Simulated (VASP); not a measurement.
Write the native input for VASP 6.6.1 that does the following.

* Task: single point
* Functional: r2SCAN
* Potentials or basis: VASP PAW PBE potentials, release 64 (Be)
* Cutoff: 520 eV
* k mesh: 16 × 16 × 9
* Occupations: gaussian, width 1 eV
* Spin: no spin polarisation
* Dipole correction: no
* Further INCAR settings: ALGO = Normal; EDIFF = 1e-06; NBANDS = 9

Be:

```xyz
2
Lattice="2.2646 0.0000 0.0000 -1.1323 1.9612 0.0000 0.0000 0.0000 3.5613" Properties=species:S:1:pos:R:3 pbc="T T T"
Be    0.0000    1.3075    0.8903
Be    1.1323    0.6537    2.6709
```

One way to write it, as run:

POSCAR

```
Be
1.0
    2.2645998697      0.0000000000      0.0000000000
   -1.1322999349      1.9612010165      0.0000000000
    0.0000000000      0.0000000000      3.5612588026
Be
2
Direct
    0.3333333333      0.6666666667      0.2500000000
    0.6666666667      0.3333333333      0.7500000000
```

INCAR.step1

```
SYSTEM = Be
ALGO = Normal
EDIFF = 1E-4
ENCUT = 520
GGA = PE
ISMEAR = 0
LASPH = .True.
LCHARG = .False.
LREAL = .False.
LWAVE = .True.
NBANDS = 9
NELM = 80
PREC = Accurate
SIGMA = 1.0
```

INCAR.step2

```
SYSTEM = Be
ALGO = Normal
EDIFF = 1E-6
ENCUT = 520
ISIF = 2
ISMEAR = 0
ISTART = 1
LASPH = .True.
LCHARG = .False.
LMIXTAU = .True.
LREAL = .False.
LWAVE = .False.
METAGGA = R2SCAN
NBANDS = 9
NELM = 80
PREC = Accurate
SIGMA = 1.0
```

KPOINTS

```
k-points
0
Gamma
  16 16 9
  0 0 0
```

Potentials or basis: VASP PAW PBE potentials, release 64 (Be).

Command:

```bash
$ cat potpaw_PBE.64/Be/POTCAR > POTCAR
$ cp INCAR.step1 INCAR
$ mpirun -np 1 vasp_std > vasp.out
$ cp INCAR.step2 INCAR
$ mpirun -np 1 vasp_std > vasp.out
```

It gave:

| Item | Value |
| --- | --- |
| Pressure | 0.6 GPa |
| Band gap on the k mesh | zero (bands 2 and 3 overlap by 1.70 eV) |

Caveat: so wide a smearing shifts energies and pressures; the PAW data sets were made with another functional, which shifts forces and pressure a little.

Wall time 52 s on 1 thread of Intel Xeon 8481C (shared host), peak memory 0.14 GiB.
